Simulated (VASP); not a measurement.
# HgH4S in VASP: single point with PBE

Aim: the single point of HgH4S with PBE.

Everything below comes from runs of VASP 6.6.1. Logs are shortened: lines on timing, memory, paths and dates and some standing lists are left out, and cuts for length are marked.

## Step 1: The cell of the first run

The cell holds a molecule in a box, 6 atoms: a = 12.960 Å, b = 12.690 Å, c = 10.950 Å, α = 90.00°, β = 90.00°, γ = 90.00°.

## Step 2: Single point, PBE

INCAR

```
SYSTEM = HgH4S
ALGO = Normal ; EDIFF = 1E-6
ENCUT = 410 ; GGA = PE
GGA_COMPAT = .False. ; ISIF = 2
ISMEAR = 0 ; LASPH = .True.
LCHARG = .False. ; LREAL = .False.
LWAVE = .False. ; NBANDS = 24
NELM = 120 ; NELMDL = -8
PREC = Accurate ; SIGMA = 0.01
```

KPOINTS

```
k-points
0
Gamma
  1 1 1
  0 0 0
```

POSCAR

```
HgH4S
1.0
   12.9600000000      0.0000000000      0.0000000000
    0.0000000000     12.6900000000      0.0000000000
    0.0000000000      0.0000000000     10.9500000000
Hg H S
1 4 1
Direct
    0.5330987700      0.5926958200      0.4998703200
    0.6529081800      0.5450528000      0.4998703200
    0.4147175900      0.6450985000      0.4998703200
    0.3472222200      0.3997131600      0.5887817400
    0.3472222200      0.3997131600      0.4109589000
    0.4059560200      0.3546099300      0.4998703200
```

Potentials or basis: VASP PAW PBE potentials, release 64 (Hg_sv_GW, H, S).

Run with:

```
> cat potpaw_PBE.64/Hg_sv_GW/POTCAR potpaw_PBE.64/H/POTCAR potpaw_PBE.64/S/POTCAR > POTCAR
> mpirun -np 1 vasp_gam > vasp.out
```

OUTCAR:

```text
SYSTEM = HgH4S
   EDIFF = 1E-6
   ENCUT = 410
   GGA = PE
   ISIF = 2
   ISMEAR = 0
   LASPH = .True.
   LREAL = .False.
   NELM = 120
   NELMDL = -8
   PREC = Accurate

 ion  position               nearest neighbor table
   1  0.533  0.593  0.500-   2 1.67   3 1.67
   2  0.653  0.545  0.500-   1 1.67
   3  0.415  0.645  0.500-   1 1.67
   4  0.347  0.400  0.589-   6 1.36
   5  0.347  0.400  0.411-   6 1.36
   6  0.406  0.355  0.500-   4 1.36   5 1.36

  LATTYP: Found a simple orthorhombic cell.
 ALAT       =    10.9500000000
 B/A-ratio  =     1.1589041096
 C/A-ratio  =     1.1835616438

  Lattice vectors:

 A1 = (   0.0000000000,   0.0000000000, -10.9500000000)
 A2 = (   0.0000000000,  12.6900000000,   0.0000000000)
 A3 = (  12.9600000000,   0.0000000000,   0.0000000000)

Analysis of symmetry for initial positions (statically):
=====================================================================
 Subroutine PRICEL returns:
 Original cell was already a primitive cell.

 Routine SETGRP: Setting up the symmetry group for a
 simple orthorhombic supercell.

 Subroutine GETGRP returns: Found  2 space group operations
 (whereof  1 operations were pure point group operations)
 out of a pool of  8 trial point group operations.

The static configuration has the point symmetry C_1 .
 The point group associated with its full space group is C_1h.

Analysis of symmetry for dynamics (positions and initial velocities):
=====================================================================
 Subroutine PRICEL returns:
 Original cell was already a primitive cell.

 Routine SETGRP: Setting up the symmetry group for a
 simple orthorhombic supercell.

 Subroutine GETGRP returns: Found  2 space group operations
 (whereof  1 operations were pure point group operations)
 out of a pool of  8 trial point group operations.

The dynamic configuration has the point symmetry C_1 .
 The point group associated with its full space group is C_1h.

 Subroutine INISYM returns: Found  2 space group operations
 (whereof  1 operations are pure point group operations),
 and found     1 'primitive' translations

----------------------------------------------------------------------------------------

                                     Primitive cell

  volume of cell :    1800.8633

  direct lattice vectors                    reciprocal lattice vectors
    12.960000000  0.000000000  0.000000000     0.077160494  0.000000000  0.000000000
     0.000000000 12.690000000  0.000000000     0.000000000  0.078802206  0.000000000
     0.000000000  0.000000000 10.950000000     0.000000000  0.000000000  0.091324201

  length of vectors
    12.960000000 12.690000000 10.950000000     0.077160494  0.078802206  0.091324201

  position of ions in fractional coordinates (direct lattice)
     0.533098770  0.592695820  0.499870320
     0.652908180  0.545052800  0.499870320
     0.414717590  0.645098500  0.499870320
     0.347222220  0.399713160  0.588781740
     0.347222220  0.399713160  0.410958900
     0.405956020  0.354609930  0.499870320

  ion indices of the primitive-cell ions
   primitive index   ion index
                 1           1
                 2           2
                 3           3
                 4           4
                 5           5
                 6           6

----------------------------------------------------------------------------------------

 KPOINTS: k-points

Automatic generation of k-mesh.
 Grid dimensions read from file:
 generate k-points for:    1    1    1

 Generating k-lattice:

  Cartesian coordinates                     Fractional coordinates (reciprocal lattice)
     0.077160494  0.000000000  0.000000000     1.000000000  0.000000000  0.000000000
     0.000000000  0.078802206  0.000000000     0.000000000  1.000000000  0.000000000
     0.000000000  0.000000000  0.091324201     0.000000000  0.000000000  1.000000000

  Length of vectors
     0.077160494  0.078802206  0.091324201

  Shift w.r.t. Gamma in fractional coordinates (k-lattice)
     0.000000000  0.000000000  0.000000000

 Subroutine IBZKPT returns following result:
 ===========================================

 Found      1 irreducible k-points:

 Following reciprocal coordinates:
            Coordinates               Weight
  0.000000  0.000000  0.000000      1.000000
   k-points           NKPTS =      1   k-points in BZ     NKDIM =      1   number of bands    NBANDS=     24
   number of dos      NEDOS =    301   number of ions     NIONS =      6
   total plane-waves  NPLWV = 544320
   dimension x,y,z NGX =    90 NGY =   84 NGZ =   72
   dimension x,y,z NGXF=   180 NGYF=  168 NGZF=  144
   ions per type =               1   4   1
   NGX,Y,Z   is equivalent  to a cutoff of  11.54, 11.00, 10.93 a.u.
   NGXF,Y,Z  is equivalent  to a cutoff of  23.09, 22.01, 21.86 a.u.
 SYSTEM =  HgH4S
   PREC   = accura    normal or accurate (medium, high low for compatibility)
   ISTART =      0    job   : 0-new  1-cont  2-samecut
   ICHARG =      2    charge: 1-file 2-atom 10-const
   ISPIN  =      1    spin polarized calculation?
   LNONCOLLINEAR =      F non collinear calculations
   LSORBIT =      F    spin-orbit coupling
   LASPH  =      T    aspherical Exc in radial PAW
   ENCUT  =  410.0 eV  30.13 Ry    5.49 a.u.  21.40 20.95 18.08*2*pi/ulx,y,z
   NELM   =    120;   NELMIN=  2; NELMDL= -8     # of ELM steps
   EDIFF  = 0.1E-05   stopping-criterion for ELM
   LREAL  =      F    real-space projection
   EDIFFG = 0.1E-04   stopping-criterion for IOM
   NSW    =      0    number of steps for IOM
   IBRION =     -1    ionic relax: 0-MD 1-quasi-New 2-CG
   NFREE  =      0    steps in history (QN), initial steepest desc. (CG)
   ISIF   =      2    stress and relaxation
   ISYM   =      2    0-nonsym 1-usesym 2-fastsym
   POTIM  = 0.5000    time-step for ionic-motion
   TEBEG  =    0.0;   TEEND  =   0.0 temperature during run
   PSTRESS=    0.0 pullay stress
   NELECT =      30.0000    total number of electrons
   NUPDOWN=      -1.0000    fix difference up-down
   EMIN   =  10.00;   EMAX   =-10.00  energy-range for DOS
   EFERMI =   0.00;   METHOD = LEGACY
   ISMEAR =     0;   SIGMA  =   0.01  broadening in eV -4-tet -1-fermi 0-gaus
   EFERMI_NEDOS =   21; number of points for ismear=-14 and -15
   IALGO  =     38    algorithm
   IMIX   =      4    mixing-type and parameters
     AMIX     =   0.40;   BMIX     =  1.00
     AMIX_MAG =   1.60;   BMIX_MAG =  1.00
  volume/ion in A,a.u.               =     300.14      2025.47
  Fermi-wavevector in a.u.,A,eV,Ry     =   0.418108  0.790109  2.378491  0.174814
  Thomas-Fermi vector in A             =   1.378790
   LORBIT       =      0    0 simple, 1 ext, 2 COOP (PROOUT), +10 PAW based schemes
   GGA     = PE    functional components
   LHFCALC =     F    Hartree Fock is set to
   AEXX    =    0.0000 exact exchange contribution
   IVDW    =     0    specifies the selected vdW correction
   LEPSILON=     F    determine dielectric tensor
   LRPA    =     F    only Hartree local field effects (RPA)
 non-spin polarized calculation
 Gauss-broadening in eV      SIGMA  =   0.01
  energy-cutoff  :      410.00
  volume of cell :     1800.86
 maximum number of plane-waves:     16932
 NGX is ok and might be reduce to    90
   NGX = 43   NGY = 41   NGZ = 37

 number of electron      29.9999997 magnetization

 Free energy of the ion-electron system (eV)
  ---------------------------------------------------
  ext. energy  EPLUGINS =         0.00000000
  ---------------------------------------------------
  free energy    TOTEN  =       -17.17270664 eV

  energy without entropy =      -17.17270664  energy(sigma->0) =      -17.17270664

 E-fermi :  -6.0887     XC(G=0):  -0.8687

 val. band max:       -6.2444812898   @ k =   0.0000   0.0000   0.0000
 cond. band min:      -1.0758323342   @ k =   0.0000   0.0000   0.0000
 fundamental gap:      5.1686489555
 Fermi energy:        -6.0887242839

 k-point     1 :       0.0000    0.0000    0.0000
  band No.  band energies     occupation
      1    -118.9085      2.00000
      2     -67.3481      2.00000
      3     -67.2142      2.00000
      4     -67.1798      2.00000
      5     -18.5054      2.00000
      6     -12.2816      2.00000
[... 16 lines left out ...]
     23       0.8117      0.00000
     24       0.8789      0.00000

------------------------ aborting loop because EDIFF is reached ----------------------------------------

  FORCE on cell =-STRESS in cart. coord.  units (eV):
  Direction    XX          YY          ZZ          XY          YZ          ZX
  --------------------------------------------------------------------------------------
  -------------------------------------------------------------------------------------
  Total       -1.3941729     -0.7893188     -1.0398205      0.4332080      0.0000000      0.0000000
  in kB       -1.2403563     -0.7022347     -0.9250990      0.3854129      0.0000000      0.0000000
  external PRESSURE =      -0.9558967 kB  Pullay stress =       0.0000000 kB

 VOLUME and BASIS-vectors are now :
 -----------------------------------------------------------------------------
  energy-cutoff  :      410.00
  volume of cell :     1800.86
      direct lattice vectors                 reciprocal lattice vectors
    12.960000000  0.000000000  0.000000000     0.077160494  0.000000000  0.000000000
     0.000000000 12.690000000  0.000000000     0.000000000  0.078802206  0.000000000
     0.000000000  0.000000000 10.950000000     0.000000000  0.000000000  0.091324201

 POSITION                                       TOTAL-FORCE (eV/Angst)
 -----------------------------------------------------------------------------------
      6.90896      7.52131      5.47358        -0.002444      0.047192      0.000000
      8.46169      6.91672      5.47358        -0.157559      0.051819      0.000000
      5.37474      8.18630      5.47358         0.172638     -0.071389      0.000000
      4.50000      5.07236      6.44716         0.155895     -0.126410     -0.208420
      4.50000      5.07236      4.50000         0.155895     -0.126410      0.208420
      5.26119      4.50000      5.47358        -0.324424      0.225199      0.000000
 -----------------------------------------------------------------------------------
    total drift:                               -0.000248      0.001999     -0.000024

  FREE ENERGIE OF THE ION-ELECTRON SYSTEM (eV)
  ---------------------------------------------------
  free  energy   TOTEN  =       -17.1727066365 eV

  energy  without entropy=      -17.1727066365  energy(sigma->0) =      -17.17270664
```

It took 2.8 min on 1 thread of Intel Xeon Platinum 8259CL at 2.50GHz (Skylake/Cascade Lake), shared host; peak memory 0.9 GiB.

What came out:

```yaml
Free_energy: -17.1727 eV
Largest_force: 0.395 eV/Å
Gap_between_the_frontier_levels: 5.17 eV
```

Forces in eV/Å, atoms in the order of the input:
```
Hg  -0.002  0.047  0.000
H   -0.158  0.052  0.000
H    0.173 -0.071  0.000
H    0.156 -0.126 -0.208
H    0.156 -0.126  0.208
S   -0.324  0.225  0.000
```

Caveat: spin-orbit coupling is left out, which moves the levels of the heavy elements.
